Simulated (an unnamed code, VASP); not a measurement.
AlNi: VASP beside the unnamed code

```xyz
2
Lattice="2.8618 0.0000 0.0000 0.0000 2.8618 0.0000 0.0000 0.0000 2.8618" Properties=species:S:1:pos:R:3 pbc="T T T"
Al   -0.0570   -0.0570    0.0000
Ni    1.4571    1.4571    1.4309
```

Change from the starting cell: mode 4 frozen in at -0.057 Å and mode 5 at -0.057 Å (largest displacements).

Alike in both runs: task single point; functional PBEsol; k mesh 16 × 16 × 16; occupations gaussian, width 0.15 eV; no spin polarisation.

```csv
,VASP,unnamed code
version,VASP 6.6.1,unnamed code
potentials or method,"VASP PAW PBE potentials, release 64 (Al, Ni)","scalar-relativistic, plane waves, PAW"
plane-wave cutoff (eV),520,520
valence electrons in the cell,13,21
```

```csv
,VASP,unnamed code,unnamed code less VASP
gap on the k mesh at the Fermi level (eV),none,none,-
pressure (GPa),1.2,1.0,-0.23
"traceless stress, the component that is largest in VASP (GPa)",1.06,1.05,-0.011
rms of the force components (eV/Å),0.435,0.432,-0.0036
```

VASP's potentials were made for PBE, not for PBEsol, and the unnamed code warns of the same on its side. Atom by atom the forces differ by 0.004 eV/Å (rms over components). A gap of «none» marks a metal or a gap that the smearing closes. VASP's potentials hold 13 valence electrons a cell and the unnamed code's 21, so a difference there can come from the potentials and not from the codes.

Cost of the runs:

- unnamed code: 27 s of wall time on 2 threads of an Arm Neoverse N1, started by `dft run input.yaml --threads 2 --pin off --max-ram 4096MiB --backend cpu --events-out ev --progress --plain --runs-dir out`.

Each run was timed once on a shared host, so it is rough. A run may also have computed things that aren't shown. The unnamed code was a development build.
